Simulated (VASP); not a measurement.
# SiO2 (P4_2/mnm) in VASP: notebook

SiO2 is run at these levels: LDA; tasks: single point.

Program: VASP 6.6.1. These are calculated values, not measurements. Logs are shortened: lines on timing, memory, paths and dates and some standing lists are left out, and cuts for length are marked.

### Step 1. The cell of the first run

Symmetry: P4_2/mnm, No. 136, tetragonal system. Conventional cell: a = 4.105 Å, b = 4.105 Å, c = 2.789 Å, α = 90.00°, β = 90.00°, γ = 90.00°. Si (site symmetry mmm) has 6 O at 1.77 to 1.79 Å within 2.4 Å. Within 2.4 Å of O (site symmetry m2m) lie 3 Si at 1.77 to 1.79 Å and 1 O at 2.26 Å.

### Step 2. Single point, LDA

Input file INCAR:

```
  PREC = Accurate
  ENCUT = 1340
  EDIFF = 1E-6
  ISMEAR = 0
  SIGMA = 0.05
  LREAL = False
  LASPH = True
  NELM = 120
  ALGO = Normal
  ISIF = 2
  LWAVE = False
  LCHARG = False
  NBANDS = 25
  GGA_COMPAT = False
```

Input file KPOINTS:

```
Automatic mesh
0
Gamma
  6 6 8
```

Input file POSCAR:

```
SiO2
1.0
    4.1053000000      0.0000000000      0.0000000000
    0.0000000000      4.1053000000      0.0000000000
    0.0000000000      0.0000000000      2.7891000000
Si O
2 4
Direct
    0.5000000000      0.5000000000      0.5000000000
    0.0000000000      0.0000000000      0.0000000000
    0.6944252994      0.6944252994      0.0000000000
    0.1944252994      0.8055747006      0.5000000000
    0.3055747006      0.3055747006      0.0000000000
    0.8055747006      0.1944252994      0.5000000000
```

Potentials or basis: VASP PAW LDA potentials, release 64 (Si, O_h).

Launch:

```bash
$ cat potpaw_LDA.64/Si/POTCAR potpaw_LDA.64/O_h/POTCAR > POTCAR
$ mpirun -np 1 vasp_std > vasp.out
```

OUTCAR:

```text
PREC = Accurate
   ENCUT = 1340
   EDIFF = 1E-6
   ISMEAR = 0
   LREAL = False
   LASPH = True
   NELM = 120
   ISIF = 2

 ion  position               nearest neighbor table
   1  0.500  0.500  0.500-   4 1.77   6 1.77   5 1.79   3 1.79   3 1.79   5 1.79
   2  0.000  0.000  0.000-   3 1.77   5 1.77   4 1.79   6 1.79   4 1.79   6 1.79
   3  0.694  0.694  0.000-   2 1.77   1 1.79   1 1.79
   4  0.194  0.806  0.500-   1 1.77   2 1.79   2 1.79
   5  0.306  0.306  0.000-   2 1.77   1 1.79   1 1.79
   6  0.806  0.194  0.500-   1 1.77   2 1.79   2 1.79

  LATTYP: Found a simple tetragonal cell.
 ALAT       =     4.1053000000
 C/A-ratio  =     0.6793900568

  Lattice vectors:

 A1 = (   4.1053000000,   0.0000000000,   0.0000000000)
 A2 = (   0.0000000000,   4.1053000000,   0.0000000000)
 A3 = (   0.0000000000,   0.0000000000,   2.7891000000)

Analysis of symmetry for initial positions (statically):
=====================================================================
 Subroutine PRICEL returns:
 Original cell was already a primitive cell.

 Routine SETGRP: Setting up the symmetry group for a
 simple tetragonal supercell.

 Subroutine GETGRP returns: Found 16 space group operations
 (whereof  8 operations were pure point group operations)
 out of a pool of 16 trial point group operations.

The static configuration has the point symmetry D_2h.
 The point group associated with its full space group is D_4h.

Analysis of symmetry for dynamics (positions and initial velocities):
=====================================================================
 Subroutine PRICEL returns:
 Original cell was already a primitive cell.

 Routine SETGRP: Setting up the symmetry group for a
 simple tetragonal supercell.

 Subroutine GETGRP returns: Found 16 space group operations
 (whereof  8 operations were pure point group operations)
 out of a pool of 16 trial point group operations.

The dynamic configuration has the point symmetry D_2h.
 The point group associated with its full space group is D_4h.

 Subroutine INISYM returns: Found 16 space group operations
 (whereof  8 operations are pure point group operations),
 and found     1 'primitive' translations

----------------------------------------------------------------------------------------

                                     Primitive cell

  volume of cell :      47.0061

  direct lattice vectors                    reciprocal lattice vectors
     4.105300000  0.000000000  0.000000000     0.243587558  0.000000000  0.000000000
     0.000000000  4.105300000  0.000000000     0.000000000  0.243587558  0.000000000
     0.000000000  0.000000000  2.789100000     0.000000000  0.000000000  0.358538597

  length of vectors
     4.105300000  4.105300000  2.789100000     0.243587558  0.243587558  0.358538597

  position of ions in fractional coordinates (direct lattice)
     0.500000000  0.500000000  0.500000000
     0.000000000  0.000000000  0.000000000
     0.694425299  0.694425299  0.000000000
     0.194425299  0.805574701  0.500000000
     0.305574701  0.305574701  0.000000000
     0.805574701  0.194425299  0.500000000

  ion indices of the primitive-cell ions
   primitive index   ion index
                 1           1
                 2           2
                 3           3
                 4           4
                 5           5
                 6           6

----------------------------------------------------------------------------------------

 KPOINTS: Automatic mesh

Automatic generation of k-mesh.
 Grid dimensions read from file:
 generate k-points for:    6    6    8

 Generating k-lattice:

  Cartesian coordinates                     Fractional coordinates (reciprocal lattice)
     0.040597926  0.000000000  0.000000000     0.166666667  0.000000000  0.000000000
     0.000000000  0.040597926  0.000000000     0.000000000  0.166666667  0.000000000
     0.000000000  0.000000000  0.044817325     0.000000000  0.000000000  0.125000000

  Length of vectors
     0.040597926  0.040597926  0.044817325

  Shift w.r.t. Gamma in fractional coordinates (k-lattice)
     0.000000000  0.000000000  0.000000000

 Subroutine IBZKPT returns following result:
 ===========================================

 Found     50 irreducible k-points:

 Following reciprocal coordinates:
            Coordinates               Weight
  0.000000  0.000000  0.000000      1.000000
  0.166667  0.000000  0.000000      4.000000
  0.333333  0.000000  0.000000      4.000000
  0.500000  0.000000  0.000000      2.000000
  0.166667  0.166667  0.000000      4.000000
  0.333333  0.166667  0.000000      8.000000
[... 16 lines left out ...]
  0.333333  0.000000  0.250000      8.000000
  0.500000  0.000000  0.250000      4.000000
 [... further k-points ...]
   k-points           NKPTS =     50   k-points in BZ     NKDIM =     50   number of bands    NBANDS=     25
   number of dos      NEDOS =    301   number of ions     NIONS =      6
   total plane-waves  NPLWV =  90000
   dimension x,y,z NGX =    50 NGY =   50 NGZ =   36
   dimension x,y,z NGXF=   100 NGYF=  100 NGZF=   72
   ions per type =               2   4
   NGX,Y,Z   is equivalent  to a cutoff of  20.25, 20.25, 21.46 a.u.
   NGXF,Y,Z  is equivalent  to a cutoff of  40.50, 40.50, 42.92 a.u.
 SYSTEM =  unknown system
   PREC   = accura    normal or accurate (medium, high low for compatibility)
   ISTART =      0    job   : 0-new  1-cont  2-samecut
   ICHARG =      2    charge: 1-file 2-atom 10-const
   ISPIN  =      1    spin polarized calculation?
   LNONCOLLINEAR =      F non collinear calculations
   LSORBIT =      F    spin-orbit coupling
   LASPH  =      T    aspherical Exc in radial PAW
   ENCUT  = 1340.0 eV  98.49 Ry    9.92 a.u.  12.25 12.25  8.32*2*pi/ulx,y,z
   NELM   =    120;   NELMIN=  2; NELMDL= -5     # of ELM steps
   EDIFF  = 0.1E-05   stopping-criterion for ELM
   LREAL  =      F    real-space projection
   EDIFFG = 0.1E-04   stopping-criterion for IOM
   NSW    =      0    number of steps for IOM
   IBRION =     -1    ionic relax: 0-MD 1-quasi-New 2-CG
   NFREE  =      0    steps in history (QN), initial steepest desc. (CG)
   ISIF   =      2    stress and relaxation
   ISYM   =      2    0-nonsym 1-usesym 2-fastsym
   POTIM  = 0.5000    time-step for ionic-motion
   TEBEG  =    0.0;   TEEND  =   0.0 temperature during run
   PSTRESS=    0.0 pullay stress
   NELECT =      32.0000    total number of electrons
   NUPDOWN=      -1.0000    fix difference up-down
   EMIN   =  10.00;   EMAX   =-10.00  energy-range for DOS
   EFERMI =   0.00;   METHOD = LEGACY
   ISMEAR =     0;   SIGMA  =   0.05  broadening in eV -4-tet -1-fermi 0-gaus
   EFERMI_NEDOS =   21; number of points for ismear=-14 and -15
   IALGO  =     38    algorithm
   IMIX   =      4    mixing-type and parameters
     AMIX     =   0.40;   BMIX     =  1.00
     AMIX_MAG =   1.60;   BMIX_MAG =  1.00
  volume/ion in A,a.u.               =       7.83        52.87
  Fermi-wavevector in a.u.,A,eV,Ry     =   1.440147  2.721483 28.218806  2.074024
  Thomas-Fermi vector in A             =   2.558924
   LORBIT       =      0    0 simple, 1 ext, 2 COOP (PROOUT), +10 PAW based schemes
   GGA     = CA    functional components
   LHFCALC =     F    Hartree Fock is set to
   AEXX    =    0.0000 exact exchange contribution
   IVDW    =     0    specifies the selected vdW correction
   LEPSILON=     F    determine dielectric tensor
   LRPA    =     F    only Hartree local field effects (RPA)
 non-spin polarized calculation
 Gauss-broadening in eV      SIGMA  =   0.05
  energy-cutoff  :     1340.00
  volume of cell :       47.01
 maximum number of plane-waves:      5276
 NGX is ok and might be reduce to    50

 number of electron      32.0000000 magnetization

 Free energy of the ion-electron system (eV)
  ---------------------------------------------------
  ext. energy  EPLUGINS =         0.00000000
  ---------------------------------------------------
  free energy    TOTEN  =       -51.86499355 eV

  energy without entropy =      -51.86499355  energy(sigma->0) =      -51.86499355

 E-fermi :   8.9230     XC(G=0): -12.7134

 val. band max:        8.6637537512   @ k =   0.0000   0.0000   0.0000
 cond. band min:      13.8498442131   @ k =   0.0000   0.0000   0.0000
 fundamental gap:      5.1860904619
 Fermi energy:         8.9230274996

 k-point     1 :       0.0000    0.0000    0.0000
  band No.  band energies     occupation
      1     -13.5587      2.00000
      2      -9.7385      2.00000
      3      -9.7385      2.00000
      4      -9.3740      2.00000
      5      -2.1903      2.00000
      6       2.4006      2.00000
[... 17 lines left out ...]
     24      23.2398      0.00000
     25      24.1973      0.00000

 k-point     2 :       0.1667    0.0000    0.0000
  band No.  band energies     occupation
      1     -13.4040      2.00000
      2     -10.3954      2.00000
      3      -9.6607      2.00000
      4      -9.0605      2.00000
      5      -1.9562      2.00000
      6       1.7573      2.00000
[... 17 lines left out ...]
     24      22.6098      0.00000
     25      24.0176      0.00000

 k-point     3 :       0.3333    0.0000    0.0000
  band No.  band energies     occupation
      1     -12.9513      2.00000
      2     -11.3406      2.00000
      3      -9.4507      2.00000
      4      -8.9952      2.00000
      5      -1.3412      2.00000
      6       0.5951      2.00000
[... 17 lines left out ...]
     24      22.4070      0.00000
     25      22.4943      0.00000

 k-point     4 :       0.5000    0.0000    0.0000
  band No.  band energies     occupation
      1     -12.2383      2.00000
      2     -12.2383      2.00000
      3      -9.1838      2.00000
      4      -9.1838      2.00000
      5      -0.4695      2.00000
      6      -0.4695      2.00000
[... 17 lines left out ...]
     24      21.0239      0.00000
     25      23.4853      0.00000
[... 477 lines left out ...]
 k-point    22 :       0.1667    0.0000    0.2500
  band No.  band energies     occupation
      1     -12.6705      2.00000
      2     -10.0928      2.00000
      3      -9.3854      2.00000
      4      -9.1886      2.00000
      5      -1.7395      2.00000
      6       1.3132      2.00000
[... 17 lines left out ...]
     24      22.0944      0.00000
     25      22.7442      0.00000

 k-point    23 :       0.3333    0.0000    0.2500
  band No.  band energies     occupation
      1     -12.2584      2.00000
      2     -10.8512      2.00000
      3      -9.2755      2.00000
      4      -9.1030      2.00000
      5      -0.9592      2.00000
      6       0.8461      2.00000
[... 17 lines left out ...]
     24      21.0084      0.00000
     25      22.1270      0.00000

 k-point    24 :       0.5000    0.0000    0.2500
  band No.  band energies     occupation
      1     -11.6221      2.00000
      2     -11.6221      2.00000
      3      -9.1567      2.00000
      4      -9.1567      2.00000
      5       0.0444      2.00000
      6       0.0444      2.00000
[... 17 lines left out ...]
     24      20.8348      0.00000
     25      22.0618      0.00000

 [... further k-points ...]
[... 5 lines left out ...]
  --------------------------------------------------------------------------------------
  -------------------------------------------------------------------------------------
  Total        0.0459458      0.0459458     -7.6252591     -0.0000000      0.0000000      0.0000000
  in kB        1.5660384      1.5660384   -259.9030079     -0.0000000      0.0000000      0.0000000
  external PRESSURE =     -85.5903104 kB  Pullay stress =       0.0000000 kB

 VOLUME and BASIS-vectors are now :
 -----------------------------------------------------------------------------
  energy-cutoff  :     1340.00
  volume of cell :       47.01
      direct lattice vectors                 reciprocal lattice vectors
     4.105300000  0.000000000  0.000000000     0.243587558  0.000000000  0.000000000
     0.000000000  4.105300000  0.000000000     0.000000000  0.243587558  0.000000000
     0.000000000  0.000000000  2.789100000     0.000000000  0.000000000  0.358538597

 POSITION                                       TOTAL-FORCE (eV/Angst)
 -----------------------------------------------------------------------------------
      2.05265      2.05265      1.39455        -0.000000      0.000000      0.000000
      0.00000      0.00000      0.00000        -0.000000      0.000000      0.000000
      2.85082      2.85082      0.00000         0.154006      0.154006      0.000000
      0.79817      3.30713      1.39455         0.154006     -0.154006      0.000000
      1.25448      1.25448      0.00000        -0.154006     -0.154006     -0.000000
      3.30713      0.79817      1.39455        -0.154006      0.154006      0.000000
 -----------------------------------------------------------------------------------
    total drift:                                0.000000     -0.000000      0.000000

  FREE ENERGIE OF THE ION-ELECTRON SYSTEM (eV)
  ---------------------------------------------------
  free  energy   TOTEN  =       -51.8649935479 eV

  energy  without entropy=      -51.8649935479  energy(sigma->0) =      -51.86499355
```

It took 5.7 min on 1 thread of AMD EPYC 7R43 (Zen 3), shared host; peak memory 0.3 GiB.

What came out:

```yaml
Free_energy: -51.8650 eV
Pressure: -8.6 GPa
Largest_force: 0.218 eV/Å
Band_gap_on_the_k_mesh: 5.19 eV
```

Forces on the atoms (eV/Å):
```
Si   0.000  0.000  0.000
Si   0.000  0.000  0.000
O    0.154  0.154  0.000
O    0.154 -0.154  0.000
O   -0.154 -0.154  0.000
O   -0.154  0.154  0.000
```

Stress tensor (GPa, compression positive):
```
  0.16   0.00   0.00
  0.00   0.16   0.00
  0.00   0.00 -25.99
```

Caveat: the stress differs along the axes, from -26 to 0 GPa. A k mesh can miss the band edges.

### Step 3. Single point, LDA

This run uses another cell than the first one, of 7.34 Å³/atom.

Input file INCAR:

```
SYSTEM = SiO2
PREC = Accurate ; ENCUT = 1340
EDIFF = 1E-6 ; ISMEAR = 0
SIGMA = 0.05 ; LREAL = .FALSE.
LASPH = .TRUE. ; NELM = 120
ALGO = Normal ; ISIF = 2
LWAVE = .FALSE. ; LCHARG = .TRUE.
LELF = .TRUE. ; LVHAR = .TRUE.
NBANDS = 25 ; GGA_COMPAT = .FALSE.
```

Input file KPOINTS:

```
regular mesh
0
G
  6 6 8
  0 0 0
```

Edit POSCAR of step 2 so:

```diff
@@ -2,5 +2,5 @@
 1.0
-    4.1053000000      0.0000000000      0.0000000000
-    0.0000000000      4.1053000000      0.0000000000
-    0.0000000000      0.0000000000      2.7891000000
+    4.2798000000      0.0000000000      0.0000000000
+    0.0000000000      4.2798000000      0.0000000000
+    0.0000000000      0.0000000000      2.4058000000
 Si O
```

Potentials or basis: VASP PAW LDA potentials, release 64 (Si, O_h).

Launch:

```bash
$ cat potpaw_LDA.64/Si/POTCAR potpaw_LDA.64/O_h/POTCAR > POTCAR
$ mpirun -np 1 vasp_std > vasp.out
```

It took 2.9 min on 1 thread of Intel Xeon Platinum 8259CL at 2.50GHz (Skylake/Cascade Lake), shared host; peak memory 0.33 GiB.

The run converged. Its results:

```
Free energy            : -50.9339 eV
Pressure               : 26.7 GPa
Largest force          : 0.260 eV/Å
Band gap on the k mesh : 6.66 eV
```

Forces in eV/Å, atoms in the order of the input:
```
Si   0.000  0.000  0.000
Si   0.000  0.000  0.000
O   -0.184 -0.184  0.000
O   -0.184  0.184  0.000
O    0.184  0.184  0.000
O    0.184 -0.184  0.000
```

Stress tensor (GPa, compression positive):
```
-1.56  0.00  0.00
 0.00 -1.56  0.00
 0.00  0.00 83.33
```

Levels at points of the mesh, in eV from the valence-band top:
| k point | band 13 | band 14 | band 15 | band 16 | band 17 | band 18 | band 19 | band 20 |
| --- | --- | --- | --- | --- | --- | --- | --- | --- |
| (0.00, 0.00, 0.00) | -1.57 | -1.00 | -1.00 | 0.00 | 6.66 | 9.10 | 10.49 | 10.49 |
| (0.50, 0.00, 0.00) | -1.85 | -1.85 | -1.23 | -1.23 | 8.94 | 8.94 | 10.69 | 10.69 |
| (0.50, 0.50, 0.00) | -2.48 | -2.48 | -2.30 | -2.30 | 9.06 | 9.06 | 11.21 | 11.21 |
| (0.00, 0.00, 0.50) | -2.80 | -2.80 | -2.73 | -2.73 | 9.50 | 9.50 | 12.28 | 12.28 |
| (0.50, 0.00, 0.50) | -2.48 | -2.48 | -1.73 | -1.73 | 8.97 | 8.97 | 9.35 | 9.35 |
| (0.50, 0.50, 0.50) | -1.99 | -1.99 | -1.52 | -1.52 | 7.34 | 7.34 | 10.95 | 10.95 |

Caveat: the stress differs along the axes, from -2 to 83 GPa. A k mesh can miss the band edges.

### Step 4. Single point, LDA

This run uses another cell than the first one, of 7.26 Å³/atom.

Input file INCAR:

```
  PREC = Accurate
  ENCUT = 1340
  EDIFF = 1E-6
  ISMEAR = 0
  SIGMA = 0.05
  LREAL = False
  LASPH = True
  NELM = 120
  ALGO = Normal
  ISIF = 2
  LWAVE = False
  LCHARG = False
  NBANDS = 25
  GGA_COMPAT = False
```

Input file KPOINTS:

```
Automatic mesh
0
Gamma
  6 6 8
```

Edit POSCAR of step 3 so:

```diff
@@ -2,4 +2,4 @@
 1.0
-    4.2798000000      0.0000000000      0.0000000000
-    0.0000000000      4.2798000000      0.0000000000
+    4.2549000000      0.0000000000      0.0000000000
+    0.0000000000      4.2549000000      0.0000000000
     0.0000000000      0.0000000000      2.4058000000
```

Launch:

```bash
$ cat potpaw_LDA.64/Si/POTCAR potpaw_LDA.64/O_h/POTCAR > POTCAR
$ mpirun -np 1 vasp_std > vasp.out
```

Run time: 3.7 min. Hardware: 1 thread of Intel Xeon Platinum 8259CL at 2.50GHz (Skylake/Cascade Lake), shared host; peak memory 0.33 GiB.

Results (log left out):

| Item | Value |
| --- | --- |
| Free energy | -50.9295 eV |
| Pressure | 31.1 GPa |
| Largest force | 0.081 eV/Å |
| Band gap on the k mesh | 6.89 eV |

Forces in eV/Å, atoms in the order of the input:
```
Si   0.000  0.000  0.000
Si   0.000  0.000  0.000
O   -0.058 -0.058  0.000
O   -0.058  0.058  0.000
O    0.058  0.058  0.000
O    0.058 -0.058  0.000
```

Stress tensor (GPa, compression positive):
```
 3.23  0.00  0.00
 0.00  3.23  0.00
 0.00  0.00 86.89
```

Levels at points of the mesh, in eV from the valence-band top:
| k point | band 13 | band 14 | band 15 | band 16 | band 17 | band 18 | band 19 | band 20 |
| --- | --- | --- | --- | --- | --- | --- | --- | --- |
| (0.00, 0.00, 0.00) | -1.63 | -1.01 | -1.01 | 0.00 | 6.89 | 9.03 | 10.57 | 10.57 |
| (0.50, 0.00, 0.00) | -1.92 | -1.92 | -1.24 | -1.24 | 9.14 | 9.14 | 10.70 | 10.70 |
| (0.50, 0.50, 0.00) | -2.52 | -2.52 | -2.39 | -2.39 | 9.19 | 9.19 | 11.31 | 11.31 |
| (0.00, 0.00, 0.50) | -2.89 | -2.89 | -2.80 | -2.80 | 9.66 | 9.66 | 12.44 | 12.44 |
| (0.50, 0.00, 0.50) | -2.52 | -2.52 | -1.78 | -1.78 | 9.08 | 9.08 | 9.51 | 9.51 |
| (0.50, 0.50, 0.50) | -2.02 | -2.02 | -1.56 | -1.56 | 7.49 | 7.49 | 11.04 | 11.04 |

Caveat: the stress differs along the axes, from 3 to 87 GPa. A k mesh can miss the band edges.

### Step 5. Summary

| cell | gap on the mesh (eV) | pressure (GPa) | largest force (eV/Å) |
| --- | --- | --- | --- |
| a = 4.105, b = 4.105, c = 2.789 Å, 6 atoms | 5.19 | -8.6 | 0.22 |
| a = 4.280, b = 4.280, c = 2.406 Å, 6 atoms | 6.66 | 26.7 | 0.26 |
| a = 4.255, b = 4.255, c = 2.406 Å, 6 atoms | 6.89 | 31.1 | 0.08 |

Alike in all rows: task single point; level LDA; potentials or basis VASP PAW LDA potentials, release 64 (Si, O_h); no spin polarisation; k mesh 6 × 6 × 8; cutoff (eV) 1340; smearing gaussian 0.05 eV.

Caveats: the stress differs along the axes, from -26 to 0 GPa (at least some runs); the stress differs along the axes, from -2 to 83 GPa (at least some runs); the stress differs along the axes, from 3 to 87 GPa (at least some runs).

Total energies depend on the potentials used, so only differences within one code and one set of settings carry meaning.
